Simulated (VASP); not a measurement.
# C (Fmmm) in VASP: phonons with PBE+D3(BJ)

Aim: the phonons of C with PBE+D3(BJ).

Program: VASP 6.6.1. These are calculated values, not measurements. Logs are shortened: lines on timing, memory, paths and dates and some standing lists are left out, and cuts for length are marked.

### 1 The cell of the first run

Symmetry: Fmmm, No. 69, orthorhombic system. The conventional cell has a = 2.450 Å, b = 4.237 Å, c = 5.951 Å, α = 90.00°, β = 90.00°, γ = 90.00°. C (site symmetry m2m) has 3 C at 1.41 Å within 1.9 Å.

### 2 Phonons, PBE+D3(BJ)

The input, INCAR:

```
SYSTEM = C
PREC = Accurate ; ENCUT = 520
EDIFF = 1E-8 ; ISMEAR = 0
SIGMA = 0.02 ; LREAL = .False.
LASPH = .True. ; NELM = 80
ALGO = Normal ; ISIF = 2
LWAVE = .False. ; LCHARG = .False.
GGA = PE ; IVDW = 12
NBANDS = 11 ; IBRION = 6
NFREE = 2 ; POTIM = 0.015
NSW = 1
```

The input, KPOINTS:

```
regular mesh
0
Gamma
  20 20 20
  0 0 0
```

The input, POSCAR:

```
C
1.0
    0.0000000000      2.1183433917      2.9752684051
    1.2250451746      0.0000000000      2.9752684051
    1.2250451746      2.1183433917      0.0000000000
C
2
Direct
    0.1667388947      0.8332611053      0.1667388947
    0.8332611053      0.1667388947      0.8332611053
```

Potentials or basis: VASP PAW PBE potentials, release 64 (C).

The run is started by

```
cat potpaw_PBE.64/C/POTCAR > POTCAR
mpirun -np 1 vasp_std > vasp.out
```

OUTCAR:

```text
SYSTEM = C
   PREC = Accurate
   ENCUT = 520
   EDIFF = 1E-8
   ISMEAR = 0
   LREAL = .False.
   LASPH = .True.
   NELM = 80
   ISIF = 2
   GGA = PE
   IVDW = 12
   IBRION = 6
   NFREE = 2
   POTIM = 0.015
   NSW = 1
 IVDW          = 12

 ion  position               nearest neighbor table
   1  0.167  0.833  0.167-   2 1.41   2 1.41   2 1.41
   2  0.833  0.167  0.833-   1 1.41   1 1.41   1 1.41

  LATTYP: Found a face centered orthorhombic cell.
 ALAT       =     2.4500903492
 B/A-ratio  =     1.7291961436
 C/A-ratio  =     2.4287009710

  Lattice vectors:

 A1 = (   0.0000000000,   2.1183433917,   2.9752684051)
 A2 = (   1.2250451746,   0.0000000000,   2.9752684051)
 A3 = (   1.2250451746,   2.1183433917,   0.0000000000)

Analysis of symmetry for initial positions (statically):
=====================================================================
 Subroutine PRICEL returns:
 Original cell was already a primitive cell.

 Routine SETGRP: Setting up the symmetry group for a
 face centered orthorhombic supercell.

 Subroutine GETGRP returns: Found  8 space group operations
 (whereof  8 operations were pure point group operations)
 out of a pool of  8 trial point group operations.

The static configuration has the point symmetry D_2h.

Analysis of symmetry for dynamics (positions and initial velocities):
=====================================================================
 Subroutine PRICEL returns:
 Original cell was already a primitive cell.

 Routine SETGRP: Setting up the symmetry group for a
 face centered orthorhombic supercell.

 Subroutine GETGRP returns: Found  8 space group operations
 (whereof  8 operations were pure point group operations)
 out of a pool of  8 trial point group operations.

The dynamic configuration has the point symmetry D_2h.

 Subroutine INISYM returns: Found  8 space group operations
 (whereof  8 operations are pure point group operations),
 and found     1 'primitive' translations

----------------------------------------------------------------------------------------

                                     Primitive cell

  volume of cell :      15.4420

  direct lattice vectors                    reciprocal lattice vectors
     0.000000000  2.118343392  2.975268405    -0.408148214  0.236033498  0.168052065
     1.225045175  0.000000000  2.975268405     0.408148214 -0.236033498  0.168052065
     1.225045175  2.118343392  0.000000000     0.408148214  0.236033498 -0.168052065

  length of vectors
     3.652341825  3.217601244  2.447062403     0.500537984  0.500537984  0.500537984

  position of ions in fractional coordinates (direct lattice)
     0.166738895  0.833261105  0.166738895
     0.833261105  0.166738895  0.833261105

  ion indices of the primitive-cell ions
   primitive index   ion index
                 1           1
                 2           2

----------------------------------------------------------------------------------------

 KPOINTS: regular mesh

Automatic generation of k-mesh.
 Grid dimensions read from file:
 generate k-points for:   20   20   20

 Generating k-lattice:

  Cartesian coordinates                     Fractional coordinates (reciprocal lattice)
    -0.020407411  0.011801675  0.008402603     0.050000000  0.000000000  0.000000000
     0.020407411 -0.011801675  0.008402603    -0.000000000  0.050000000 -0.000000000
     0.020407411  0.011801675 -0.008402603     0.000000000  0.000000000  0.050000000

  Length of vectors
     0.025026899  0.025026899  0.025026899

  Shift w.r.t. Gamma in fractional coordinates (k-lattice)
     0.000000000  0.000000000  0.000000000

 Subroutine IBZKPT returns following result:
 ===========================================

 Found   1166 irreducible k-points:

 Following reciprocal coordinates:
            Coordinates               Weight
[... 35 lines left out ...]
   ISTART =      0    job   : 0-new  1-cont  2-samecut
   ICHARG =      2    charge: 1-file 2-atom 10-const
   ISPIN  =      1    spin polarized calculation?
   LNONCOLLINEAR =      F non collinear calculations
   LSORBIT =      F    spin-orbit coupling
   LASPH  =      T    aspherical Exc in radial PAW
   ENCUT  =  520.0 eV  38.22 Ry    6.18 a.u.   6.79  5.98  4.55*2*pi/ulx,y,z
   NELM   =     80;   NELMIN=  2; NELMDL= -5     # of ELM steps
   EDIFF  = 0.1E-07   stopping-criterion for ELM
   LREAL  =      F    real-space projection
   EDIFFG = 0.1E-06   stopping-criterion for IOM
   NSW    =     61    number of steps for IOM
   IBRION =      6    ionic relax: 0-MD 1-quasi-New 2-CG
   NFREE  =      2    steps in history (QN), initial steepest desc. (CG)
   ISIF   =      2    stress and relaxation
   ISYM   =      2    0-nonsym 1-usesym 2-fastsym
   POTIM  = 0.0150    time-step for ionic-motion
   TEBEG  =    0.0;   TEEND  =   0.0 temperature during run
   PSTRESS=    0.0 pullay stress
   NELECT =       8.0000    total number of electrons
   NUPDOWN=      -1.0000    fix difference up-down
   EMIN   =  10.00;   EMAX   =-10.00  energy-range for DOS
   EFERMI =   0.00;   METHOD = LEGACY
   ISMEAR =     0;   SIGMA  =   0.02  broadening in eV -4-tet -1-fermi 0-gaus
   EFERMI_NEDOS =   21; number of points for ismear=-14 and -15
   IALGO  =     38    algorithm
   IMIX   =      4    mixing-type and parameters
     AMIX     =   0.40;   BMIX     =  1.00
     AMIX_MAG =   1.60;   BMIX_MAG =  1.00
  volume/ion in A,a.u.               =       7.72        52.10
  Fermi-wavevector in a.u.,A,eV,Ry     =   1.314831  2.484670 23.521490  1.728781
  Thomas-Fermi vector in A             =   2.445056
   LORBIT       =      0    0 simple, 1 ext, 2 COOP (PROOUT), +10 PAW based schemes
   GGA     = PE    functional components
   LHFCALC =     F    Hartree Fock is set to
   AEXX    =    0.0000 exact exchange contribution
   IVDW    =    12    specifies the selected vdW correction
   LEPSILON=     F    determine dielectric tensor
   LRPA    =     F    only Hartree local field effects (RPA)
 finite differences with symmetry
 non-spin polarized calculation
 Gauss-broadening in eV      SIGMA  =   0.02
  energy-cutoff  :      520.00
  volume of cell :       15.44
 maximum number of plane-waves:       435
   NGX = 13   NGY = 11   NGZ =  9

--------------------------------------- Ionic step        1  -------------------------------------------

 number of electron       8.0000000 magnetization

 Free energy of the ion-electron system (eV)
  ---------------------------------------------------
  ext. energy  EPLUGINS =         0.00000000
  ---------------------------------------------------
  free energy    TOTEN  =       -18.31346435 eV

  energy without entropy =      -18.31345206  energy(sigma->0) =      -18.31345821

------------------------ aborting loop because EDIFF is reached ----------------------------------------

 Edisp (eV)   -0.35815

 E8    (eV) :    -0.1029
[... 231 lines left out ...]
--------------------------------------- Ionic step        7  -------------------------------------------

 number of electron       8.0000000 magnetization

 Free energy of the ion-electron system (eV)
  ---------------------------------------------------
  ext. energy  EPLUGINS =         0.00000000
  ---------------------------------------------------
  free energy    TOTEN  =       -18.31164657 eV

  energy without entropy =      -18.31163402  energy(sigma->0) =      -18.31164029

 E-fermi :   6.1244     XC(G=0): -11.1927

 val. band max:        6.1197407024   @ k =   0.5000   0.1500   0.6000
 cond. band min:       6.1418930818   @ k =   0.4000  -0.2500   0.3500
 fundamental gap:      0.0221523794
 Fermi energy:         6.1244189769

 k-point     1 :       0.0000    0.0000    0.0000
  band No.  band energies     occupation
      1     -14.0698      2.00000
      2       0.1294      2.00000
      3       2.9640      2.00000
      4       3.0179      2.00000
      5      11.4635      0.00000
      6      14.3995      0.00000
      7      14.5731      0.00000
      8      17.4869      0.00000
      9      19.1457      0.00000
     10      28.9270      0.00000
     11      32.3318      0.00000
[... 309 lines left out ...]
 k-point    24 :      -0.3500    0.0500   -0.0000
  band No.  band energies     occupation
      1     -10.1562      2.00000
      2      -5.3188      2.00000
      3      -0.2317      2.00000
      4       3.1399      2.00000
      5       8.6169      0.00000
      6      13.6702      0.00000
      7      17.1582      0.00000
      8      22.4538      0.00000
      9      24.6759      0.00000
     10      25.7458      0.00000
     11      28.3865      0.00000

 [... further k-points ...]

------------------------ aborting loop because EDIFF is reached ----------------------------------------

 Edisp (eV)   -0.35815

 E8    (eV) :    -0.1029
[... 25 lines left out ...]
  FREE ENERGIE OF THE ION-ELECTRON SYSTEM (eV)
  ---------------------------------------------------
  free  energy   TOTEN  =       -18.6697991664 eV

  energy  without entropy=      -18.6697866147  energy(sigma->0) =      -18.66979289

 INTERNAL STRAIN TENSORS FROM DISPLACED ATOMS
 ============================================

 INTERNAL STRAIN TENSOR FOR ION    1 for displacements in x,y,z  (eV/Angst):
          X           Y           Z          XY          YZ          ZX
  --------------------------------------------------------------------------------
  x     0.00000     0.00000    -0.00000    13.47598     0.00000     0.00000
  y    12.24622   -12.85875     0.54815     0.00000     0.00000     0.00000
  z     0.00000     0.00000     0.00000     0.00000    -0.44631     0.00000

 INTERNAL STRAIN TENSOR FOR ION    2 for displacements in x,y,z  (eV/Angst):
          X           Y           Z          XY          YZ          ZX
  --------------------------------------------------------------------------------
  x     0.00000     0.00000     0.00000   -13.47598     0.00000     0.00000
  y   -12.24622    12.85875    -0.54815     0.00000     0.00000     0.00000
  z     0.00000     0.00000     0.00000     0.00000     0.44631     0.00000

 Eigenvectors and eigenvalues of the dynamical matrix
 ----------------------------------------------------

   1 f  =   48.046911 THz   301.887646 2PiTHz 1602.672444 cm-1   198.705969 meV
             X         Y         Z           dx          dy          dz
      1.225045  0.706420  2.975268     0.707107    0.000000    0.000000
      1.225045  3.530266  2.975268    -0.707107    0.000000    0.000000
[... 16 lines left out ...]
   5 f  =    0.000000 THz     0.000000 2PiTHz    0.000000 cm-1     0.000000 meV
             X         Y         Z           dx          dy          dz
      1.225045  0.706420  2.975268     0.707107    0.000000    0.000000
      1.225045  3.530266  2.975268     0.707107    0.000000    0.000000

   6 f/i=    0.000000 THz     0.000001 2PiTHz    0.000005 cm-1     0.000001 meV
             X         Y         Z           dx          dy          dz
      1.225045  0.706420  2.975268     0.000000    0.000000    0.707107
      1.225045  3.530266  2.975268     0.000000    0.000000    0.707107

 ELASTIC MODULI CONTR FROM IONIC RELAXATION (kBar)
 Direction    XX          YY          ZZ          XY          YZ          ZX
 --------------------------------------------------------------------------------
 XX        -277.4528    291.3303    -12.4190     -0.0000      0.0000      0.0000
 YY         291.3303   -305.9020     13.0401      0.0000     -0.0000      0.0000
 ZZ         -12.4190     13.0401     -0.5559     -0.0000      0.0000      0.0000
 XY          -0.0000      0.0000     -0.0000   -332.1606      0.0000      0.0000
 YZ           0.0000     -0.0000      0.0000      0.0000     -1.2783      0.0000
 ZX           0.0000      0.0000      0.0000      0.0000      0.0000      0.0000
 --------------------------------------------------------------------------------
```

It took 8.9 min on 1 thread of AMD EPYC 9R45 (Zen 5), shared host; peak memory 0.64 GiB.

What came out:

| Property | Result |
| --- | --- |
| Highest phonon frequency at Γ | 1603 cm⁻¹ |
| Dispersion energy per atom | -0.179 eV |

Phonon frequencies in cm⁻¹ (negative: imaginary):
| q point | frequencies |
| --- | --- |
| (0.000, 0.000, 0.000) | 0 0 0 856 1594 1603 |

Caveat: the cell stands under pressure or tension, which shifts response properties.
